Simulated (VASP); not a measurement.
# PrMo2 (I4/mmm) in VASP: relaxation of cell and atoms with PBE

Aim: the relaxation of cell and atoms of PrMo2 with PBE.

Program: VASP 6.6.1. These are calculated values, not measurements. Logs are shortened: lines on timing, memory, paths and dates and some standing lists are left out, and cuts for length are marked.

## 1. The cell of the first run

It takes space group I4/mmm (No. 139, tetragonal). The conventional cell has a = 3.292 Å, b = 3.292 Å, c = 11.575 Å, α = 90.00°, β = 90.00°, γ = 90.00°. Within 4.3 Å of Pr (site symmetry 4/mmm) lie 10 Mo at 3.25 to 3.51 Å and 4 Pr at 3.29 Å. Mo (site symmetry 4mm) has 8 Mo at 2.64 to 3.29 Å and 5 Pr at 3.25 to 3.51 Å within 3.6 Å.

The cell was generated, and may not be a known phase.

## 2. Relaxation of cell and atoms, PBE

The input, INCAR:

```
SYSTEM = PrMo2
ALGO     = Normal         ! electronic algorithm
EDIFF    = 1E-7           ! SCF threshold, eV
EDIFFG   = -0.01          ! ionic threshold
ENCUT    = 500            ! plane-wave cutoff, eV
GGA      = PE             ! functional
GGA_COMPAT= .FALSE.      
IBRION   = 2              ! ionic algorithm
ISIF     = 3              ! what is computed and relaxed
ISMEAR   = 0              ! smearing method
KPAR     = 4            
LASPH    = .TRUE.         ! aspherical terms in the spheres
LCHARG   = .FALSE.        ! write CHGCAR
LMAXMIX  = 6              ! l up to which the mixer works
LREAL    = .FALSE.        ! projectors in reciprocal space
LWAVE    = .FALSE.        ! write WAVECAR
NELM     = 200            ! most SCF steps
NELMIN   = 4            
NSW      = 100            ! ionic steps
PREC     = Accurate       ! precision mode
SIGMA    = 0.1            ! smearing width, eV
```

The input, KPOINTS:

```
k-points
0
G
  20 20 20
  0 0 0
```

The input, POSCAR:

```
PrMo2
1.0
   -1.6459633028      1.6459633028      5.7876384497
    1.6459633028     -1.6459633028      5.7876384497
    1.6459633028      1.6459633028     -5.7876384497
Pr Mo
1 2
Direct
    0.0000000000      0.0000000000      0.0000000000
    0.3035051464      0.3035051464      0.0000000000
    0.6964948536      0.6964948536      0.0000000000
```

Potentials or basis: VASP PAW PBE potentials, release 64 (Pr_3, Mo_sv), 4f in core.

Started as:

```console
$ cat potpaw_PBE.64/Pr_3/POTCAR potpaw_PBE.64/Mo_sv/POTCAR > POTCAR
$ mpirun -np 4 vasp_std > vasp.out
```

OUTCAR:

```text
SYSTEM = PrMo2
   EDIFF = 1E-7
   EDIFFG = -0.01
   ENCUT = 500
   GGA = PE
   IBRION = 2
   ISIF = 3
   ISMEAR = 0
   LASPH = .TRUE.
   LREAL = .FALSE.
   NELM = 200
   NELMIN = 4
   NSW = 100
   PREC = Accurate

 ion  position               nearest neighbor table
   1  0.000  0.000  0.000-   3 3.25   3 3.25   3 3.25   2 3.25   3 3.25   2 3.25   2 3.25   2 3.25
                             2 3.51   3 3.51
   2  0.304  0.304  0.000-   3 2.64   3 2.64   3 2.64   3 2.64   1 3.25   1 3.25   1 3.25   1 3.25
                             1 3.51
   3  0.696  0.696  0.000-   2 2.64   2 2.64   2 2.64   2 2.64   1 3.25   1 3.25   1 3.25   1 3.25
                             1 3.51

  LATTYP: Found a body centered tetragonal cell.
 ALAT       =     3.2919266056
 C/A-ratio  =     3.5162621426

  Lattice vectors:

 A1 = (  -1.6459633028,   1.6459633028,   5.7876384497)
 A2 = (   1.6459633028,  -1.6459633028,   5.7876384497)
 A3 = (   1.6459633028,   1.6459633028,  -5.7876384497)

Analysis of symmetry for initial positions (statically):
=====================================================================
 Subroutine PRICEL returns:
 Original cell was already a primitive cell.

 Routine SETGRP: Setting up the symmetry group for a
 body centered tetragonal supercell.

 Subroutine GETGRP returns: Found 16 space group operations
 (whereof 16 operations were pure point group operations)
 out of a pool of 16 trial point group operations.

The static configuration has the point symmetry D_4h.

Analysis of symmetry for dynamics (positions and initial velocities):
=====================================================================
 Subroutine PRICEL returns:
 Original cell was already a primitive cell.

 Routine SETGRP: Setting up the symmetry group for a
 body centered tetragonal supercell.

 Subroutine GETGRP returns: Found 16 space group operations
 (whereof 16 operations were pure point group operations)
 out of a pool of 16 trial point group operations.

The dynamic configuration has the point symmetry D_4h.

 Subroutine INISYM returns: Found 16 space group operations
 (whereof 16 operations are pure point group operations),
 and found     1 'primitive' translations

----------------------------------------------------------------------------------------

                                     Primitive cell

  volume of cell :      62.7194

  direct lattice vectors                    reciprocal lattice vectors
    -1.645963303  1.645963303  5.787638450     0.000000000  0.303773480  0.086391022
     1.645963303 -1.645963303  5.787638450     0.303773480  0.000000000  0.086391022
     1.645963303  1.645963303 -5.787638450     0.303773480  0.303773480  0.000000000

  length of vectors
     6.238200799  6.238200799  6.238200799     0.315819150  0.315819150  0.429600575

  position of ions in fractional coordinates (direct lattice)
     0.000000000  0.000000000  0.000000000
     0.303505146  0.303505146  0.000000000
     0.696494854  0.696494854  0.000000000

  ion indices of the primitive-cell ions
   primitive index   ion index
                 1           1
                 2           2
                 3           3

----------------------------------------------------------------------------------------

 KPOINTS: k-points

Automatic generation of k-mesh.
 Grid dimensions read from file:
 generate k-points for:   20   20   20

 Generating k-lattice:

  Cartesian coordinates                     Fractional coordinates (reciprocal lattice)
     0.000000000  0.015188674  0.004319551     0.050000000  0.000000000  0.000000000
     0.015188674  0.000000000  0.004319551     0.000000000  0.050000000  0.000000000
     0.015188674  0.015188674  0.000000000     0.000000000  0.000000000  0.050000000

  Length of vectors
     0.015790958  0.015790958  0.021480029

  Shift w.r.t. Gamma in fractional coordinates (k-lattice)
     0.000000000  0.000000000  0.000000000

 Subroutine IBZKPT returns following result:
 ===========================================

 Found    641 irreducible k-points:

 Following reciprocal coordinates:
            Coordinates               Weight
  0.000000  0.000000  0.000000      1.000000
  0.050000  0.000000 -0.000000      8.000000
  0.100000  0.000000 -0.000000      8.000000
  0.150000 -0.000000  0.000000      8.000000
  0.200000  0.000000 -0.000000      8.000000
  0.250000  0.000000 -0.000000      8.000000
[... 16 lines left out ...]
 -0.400000  0.050000 -0.000000     16.000000
 -0.350000  0.050000  0.000000     16.000000
 [... further k-points ...]
   k-points           NKPTS =    641   k-points in BZ     NKDIM =    641   number of bands    NBANDS=     23
   number of dos      NEDOS =    301   number of ions     NIONS =      3
   total plane-waves  NPLWV = 110592
   dimension x,y,z NGX =    48 NGY =   48 NGZ =   48
   dimension x,y,z NGXF=    96 NGYF=   96 NGZF=   96
   ions per type =               1   2
   NGX,Y,Z   is equivalent  to a cutoff of  12.79, 12.79, 12.79 a.u.
   NGXF,Y,Z  is equivalent  to a cutoff of  25.58, 25.58, 25.58 a.u.
 SYSTEM =  PrMo2
   PREC   = accura    normal or accurate (medium, high low for compatibility)
   ISTART =      0    job   : 0-new  1-cont  2-samecut
   ICHARG =      2    charge: 1-file 2-atom 10-const
   ISPIN  =      1    spin polarized calculation?
   LNONCOLLINEAR =      F non collinear calculations
   LSORBIT =      F    spin-orbit coupling
   LASPH  =      T    aspherical Exc in radial PAW
   ENCUT  =  500.0 eV  36.75 Ry    6.06 a.u.  11.37 11.37 11.37*2*pi/ulx,y,z
   NELM   =    200;   NELMIN=  4; NELMDL= -5     # of ELM steps
   EDIFF  = 0.1E-06   stopping-criterion for ELM
   LREAL  =      F    real-space projection
   EDIFFG = -.1E-01   stopping-criterion for IOM
   NSW    =    100    number of steps for IOM
   IBRION =      2    ionic relax: 0-MD 1-quasi-New 2-CG
   NFREE  =      1    steps in history (QN), initial steepest desc. (CG)
   ISIF   =      3    stress and relaxation
   ISYM   =      2    0-nonsym 1-usesym 2-fastsym
   POTIM  = 0.5000    time-step for ionic-motion
   TEBEG  =    0.0;   TEEND  =   0.0 temperature during run
   PSTRESS=    0.0 pullay stress
   NELECT =      39.0000    total number of electrons
   NUPDOWN=      -1.0000    fix difference up-down
   EMIN   =  10.00;   EMAX   =-10.00  energy-range for DOS
   EFERMI =   0.00;   METHOD = LEGACY
   ISMEAR =     0;   SIGMA  =   0.10  broadening in eV -4-tet -1-fermi 0-gaus
   EFERMI_NEDOS =   21; number of points for ismear=-14 and -15
   IALGO  =     38    algorithm
   IMIX   =      4    mixing-type and parameters
     AMIX     =   0.40;   BMIX     =  1.00
     AMIX_MAG =   1.60;   BMIX_MAG =  1.00
  volume/ion in A,a.u.               =      20.91       141.08
  Fermi-wavevector in a.u.,A,eV,Ry     =   1.397320  2.640551 26.565410  1.952503
  Thomas-Fermi vector in A             =   2.520588
   LORBIT       =      0    0 simple, 1 ext, 2 COOP (PROOUT), +10 PAW based schemes
   GGA     = PE    functional components
   LHFCALC =     F    Hartree Fock is set to
   AEXX    =    0.0000 exact exchange contribution
   IVDW    =     0    specifies the selected vdW correction
   LEPSILON=     F    determine dielectric tensor
   LRPA    =     F    only Hartree local field effects (RPA)
 conjugate gradient relaxation of ions
 non-spin polarized calculation
 Gauss-broadening in eV      SIGMA  =   0.10
  energy-cutoff  :      500.00
  volume of cell :       62.72
 maximum number of plane-waves:      1615
 NGX is ok and might be reduce to    48

--------------------------------------- Ionic step        1  -------------------------------------------

 number of electron      39.0000000 magnetization

 Free energy of the ion-electron system (eV)
  ---------------------------------------------------
  ext. energy  EPLUGINS =         0.00000000
  ---------------------------------------------------
  free energy    TOTEN  =       -25.49424068 eV

  energy without entropy =      -25.47786986  energy(sigma->0) =      -25.48605527

------------------------ aborting loop because EDIFF is reached ----------------------------------------

  FORCE on cell =-STRESS in cart. coord.  units (eV):
  Direction    XX          YY          ZZ          XY          YZ          ZX
  --------------------------------------------------------------------------------------
  -------------------------------------------------------------------------------------
  Total        0.2673192      0.2673192      0.1863945      0.0000000      0.0000000      0.0000000
  in kB        6.8287161      6.8287161      4.7614791      0.0000000      0.0000000      0.0000000
  external PRESSURE =       6.1396371 kB  Pullay stress =       0.0000000 kB
[... 207 lines left out ...]
  energy  without entropy=      -25.4813194370  energy(sigma->0) =      -25.48886716

--------------------------------------- Ionic step        7  -------------------------------------------

 number of electron      39.0000000 magnetization

 Free energy of the ion-electron system (eV)
  ---------------------------------------------------
  ext. energy  EPLUGINS =         0.00000000
  ---------------------------------------------------
  free energy    TOTEN  =       -25.49646756 eV

  energy without entropy =      -25.48148168  energy(sigma->0) =      -25.48897462

 E-fermi :   8.0629     XC(G=0): -11.8300

 val. band max:        8.0617054442   @ k =   0.2500   0.1500   0.0500
 cond. band min:       8.0630343051   @ k =  -0.4500   0.2000   0.0500
 fundamental gap:      0.0013288610
 Fermi energy:         8.0629018707

 k-point     1 :       0.0000    0.0000    0.0000
  band No.  band energies     occupation
      1     -52.5780      2.00000
      2     -52.2686      2.00000
      3     -27.7335      2.00000
      4     -26.8330      2.00000
      5     -26.8330      2.00000
      6     -26.6785      2.00000
[... 613 lines left out ...]
     22       9.3105      0.00000
     23       9.7553      0.00000

 [... further k-points ...]

------------------------ aborting loop because EDIFF is reached ----------------------------------------

  FORCE on cell =-STRESS in cart. coord.  units (eV):
  Direction    XX          YY          ZZ          XY          YZ          ZX
  --------------------------------------------------------------------------------------
  -------------------------------------------------------------------------------------
  Total       -0.0055968     -0.0055968     -0.0034324      0.0000000      0.0000000      0.0000000
  in kB       -0.1429602     -0.1429602     -0.0876742      0.0000000      0.0000000      0.0000000
  external PRESSURE =      -0.1245315 kB  Pullay stress =       0.0000000 kB
[... 18 lines left out ...]
  FREE ENERGIE OF THE ION-ELECTRON SYSTEM (eV)
  ---------------------------------------------------
  free  energy   TOTEN  =       -25.4964675622 eV

  energy  without entropy=      -25.4814816799  energy(sigma->0) =      -25.48897462

 reached required accuracy - stopping structural energy minimisation
```

Run time: 27 min. Hardware: 4 MPI ranks of Intel Xeon 6975P-C (Granite Rapids), shared host; peak memory 1 GiB.

Results:

* Free energy: -25.4965 eV
* Energy gained by relaxing: 0.7 meV/atom
* Ionic steps: 7
* Pressure after relaxing: 0.0 GPa
* Band gap on the k mesh: zero (an odd number of electrons rules out a gap without spin polarisation)

Step by step:
| step | energy change (eV) | largest force (eV/Å) | pressure (GPa) | volume (Å³) |
| --- | --- | --- | --- | --- |
| 1 | 0.0000 | 0.1698 | 0.61 | 62.72 |
| 2 | 0.0006 | 0.0698 | -1.25 | 63.45 |
| 3 | -0.0013 | 0.0607 | -0.24 | 63.05 |
| 4 | -0.0019 | 0.0303 | -0.12 | 62.90 |
| 5 | -0.0022 | 0.0063 | 0.02 | 62.72 |
| 6 | -0.0022 | 0.0092 | 0.03 | 62.71 |
| 7 | -0.0022 | 0.0008 | -0.01 | 62.72 |

Final structure:
```cif
data_structure
_symmetry_space_group_name_H-M 'P 1'
_symmetry_Int_Tables_number 1
_cell_length_a 6.2181
_cell_length_b 6.2181
_cell_length_c 6.2181
_cell_angle_alpha 149.235
_cell_angle_beta 149.235
_cell_angle_gamma 44.065
_cell_volume 62.72
loop_
_atom_site_label
_atom_site_type_symbol
_atom_site_fract_x
_atom_site_fract_y
_atom_site_fract_z
_atom_site_occupancy
Pr1 Pr 0.00000 0.00000 0.00000 1
Mo1 Mo 0.30456 0.30456 0.00000 1
Mo2 Mo 0.69544 0.69544 0.00000 1
```

Levels at points of the mesh, in eV from the Fermi level:
```
           k point  band 16  band 17  band 18  band 19  band 20  band 21  band 22  band 23
(0.00, 0.00, 0.00)    -2.36    -1.21    -0.89    -0.26    -0.26     1.10     1.10     1.97
(0.50, 0.00, 0.00)    -1.92    -1.70    -0.92    -0.42     0.56     0.93     1.74     2.30
(0.50, 0.50, 0.00)    -2.15    -2.05    -1.44    -0.35     0.08     1.21     2.12     2.37
(0.50, 0.50, 0.50)    -3.00    -0.87    -0.16    -0.11    -0.11     0.36     0.36     0.78
```

Caveat: spin-orbit coupling is left out, which moves the levels of the heavy elements; the 4f electrons are frozen in the core, so they carry no moment and show no levels. Spin polarisation is off, so any magnetic state and its effect on volume and gap are missing.
